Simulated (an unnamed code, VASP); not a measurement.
Two plane-wave programs on Na2S

INCAR

```
SYSTEM = Na2S
ALGO = Normal ; EDIFF = 1E-6
ENCUT = 500 ; GGA = PE
GGA_COMPAT = .False. ; ISIF = 2
ISMEAR = 0 ; LASPH = .True.
LCHARG = .False. ; LREAL = .False.
LWAVE = .False. ; NBANDS = 17
NELM = 120 ; PREC = Accurate
SIGMA = 0.05
```

KPOINTS

```
k-points
0
Gamma
  6 6 6
  0 0 0
```

The input POSCAR:

```
Na2S
1.0
    0.0000000000      3.0019600000      3.2630000000
    3.0019600000      0.0000000000      3.2630000000
    3.0019600000      3.0019600000      0.0000000000
Na S
2 1
Direct
    0.2500000000      0.2500000000      0.2500000000
    0.7500000000      0.7500000000      0.7500000000
    0.0000000000      0.0000000000      0.0000000000
```

Input for the unnamed code:

```yaml
crystal:
  lattice:
    - [0.0, 3.00196, 3.263]
    - [3.00196, 0.0, 3.263]
    - [3.00196, 3.00196, 0.0]
  atoms:
    - { symbol: Na, position: [0.25, 0.25, 0.25] }
    - { symbol: Na, position: [0.75, 0.75, 0.75] }
    - { symbol: S, position: [0.0, 0.0, 0.0] }
basis:
  ecutwfc: 420
kpoints:
  mp_grid: { grid: [6, 6, 6] }
hamiltonian:
  xc: pbe
scf:
  occupations: { method: gaussian, width: 0.05 }
output:
  forces: true
  stress: true
  eigenvalues: true
  write_density: true
  write_potential: true
  elf: true
  volumetric_format: npy
```

Change from the starting cell: strain -0.080 along x and y, +0.000 along z, atoms carried along.

Alike in both runs: task single point; functional PBE; k mesh 6 × 6 × 6; occupations gaussian, width 0.05 eV; no spin polarisation.

```csv
,VASP,unnamed code
version,VASP 6.6.1,unnamed code
potentials or method,"VASP PAW PBE potentials, release 64 (Na_pv, S)","scalar-relativistic, plane waves, PAW"
plane-wave cutoff (eV),500,420
valence electrons in the cell,20,24
```

|  | VASP | unnamed code | unnamed code less VASP |
| --- | --- | --- | --- |
| gap on the k mesh at the Fermi level (eV) | 3.01 | 3.01 | +0.004 |
| least direct gap on the mesh (eV) | 3.02 | 3.03 | +0.003 |
| pressure (GPa) | 7.7 | 7.7 | -0.05 |
| traceless stress, the component that is largest in VASP (GPa) | -2.31 | -2.31 | -0.003 |

VASP's potentials hold 20 valence electrons a cell and the unnamed code's 24, so a difference there can come from the potentials and not from the codes.

Cost of the runs:

- unnamed code: 1.6 s of wall time on 1 thread of an Arm Neoverse V2, started by `dft run input.yaml --threads 1 --pin off --max-ram 2560MiB --backend cpu --events-out ev --progress --plain --runs-dir out`.

Each run was timed once on a host shared with other jobs, which can slow it. A run may also have computed things that aren't shown. The unnamed code was a development build. These times show the scale of the cost.
